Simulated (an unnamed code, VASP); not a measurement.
TaH4: VASP beside the unnamed code

```
Ta H
1.0
     1.87695    1.08366    4.16841
    -1.87695    1.08366    4.16841
     0.00000   -2.16731    4.16841
Ta H
1 4
Direct
  0.00000 0.00000 0.00000
  0.15875 0.15875 0.15875
  0.84125 0.84125 0.84125
  0.64771 0.64771 0.64771
  0.35229 0.35229 0.35229
```

Alike in both runs: task relaxation of cell and atoms; functional PBE; k mesh 4 × 4 × 4; occupations gaussian, width 0.15 eV; no spin polarisation.

```csv
,VASP,unnamed code
version,VASP 6.6.1,unnamed code
potentials or method,"VASP PAW PBE potentials, release 64 (Ta_pv, H), cutoff 500 eV","scalar-relativistic, plane waves, PAW"
valence electrons in the cell,15,17
```

```csv
,VASP,unnamed code,unnamed code less VASP
"gap on the k mesh at the Fermi level, each at its own relaxed structure (eV)",none,none,-
relaxed volume (Å³/atom),6.25,6.25,+0.003
relaxed cell length with the largest relative difference (Å),4.032,4.039,+0.0072
```

A gap of «none» marks a metal or a gap that the smearing closes. VASP's potentials hold 15 valence electrons a cell and the unnamed code's 17, so a difference there can come from the potentials and not from the codes.

The k mesh is coarse, so the values compare programs but aren't converged. Spin-orbit coupling is off throughout. Noted on VASP's run: the volume moved by over 15 %.

Run times:

|  | VASP | unnamed code |
| --- | --- | --- |
| wall time | not given | 5.5 s |
| run on | 1 core | 1 thread |
| processor | Intel Xeon 8259CL | AMD EPYC 9R45 (Zen 5) |
| launch command | `mpirun -np 1 vasp_std > vasp.out` | `dft run input.yaml --threads 1 --pin off --max-ram 2560MiB --backend cpu --events-out ev --progress --plain --runs-dir out` |

Each run was timed once on a host shared with other jobs, which can slow it. The unnamed code's time covers its whole relaxation, of 11 steps. The unnamed code was a development build. These times show the scale of the cost.
